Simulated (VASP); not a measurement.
Set up this calculation in VASP 6.6.1, as the native input.

| Quantity | Value |
| --- | --- |
| Task | single point |
| Functional | LDA |
| Potentials or basis | VASP PAW LDA potentials, release 64 (B, N) |
| Cutoff | 600 eV |
| k mesh | 12 × 12 × 12 |
| Occupations | gaussian, width 0.02 eV |
| Spin | no spin polarisation |
| Dipole correction | no |
| Further INCAR settings | ALGO = Normal; EDIFF = 1e-06; NBANDS = 11 |

The structure of BN lies in POSCAR:

```
BN
1.0
    0.0000000000      1.7902747002      1.7902747002
    1.7902747002      0.0000000000      1.7902747002
    1.7902747002      1.7902747002      0.0000000000
B N
1 1
Direct
    0.0000000000      0.0000000000      0.0000000000
    0.2500000000      0.2500000000      0.2500000000
```

One way to write it, as run:

INCAR

```
ALGO = Normal ; EDIFF = 1E-6
ENCUT = 600 ; GGA_COMPAT = False
ISIF = 2 ; ISMEAR = 0
LASPH = True ; LCHARG = False
LREAL = False ; LWAVE = False
NBANDS = 11 ; NELM = 120
PREC = Accurate ; SIGMA = 0.02
```

KPOINTS

```
k-points
0
Gamma
  12 12 12
```

Potentials or basis: VASP PAW LDA potentials, release 64 (B, N).

The run is started by

```sh
$ cat potpaw_LDA.64/B/POTCAR potpaw_LDA.64/N/POTCAR > POTCAR
$ mpirun -np 1 vasp_std > vasp.out
```

Results of the run:

| Quantity | Value |
| --- | --- |
| Pressure | 0.8 GPa |
| Band gap on the k mesh | 4.38 eV (least direct gap 8.82 eV) |

Wall time 6.7 s on 1 thread of Intel Xeon 8481C, with other jobs on the host, peak memory 0.12 GiB.
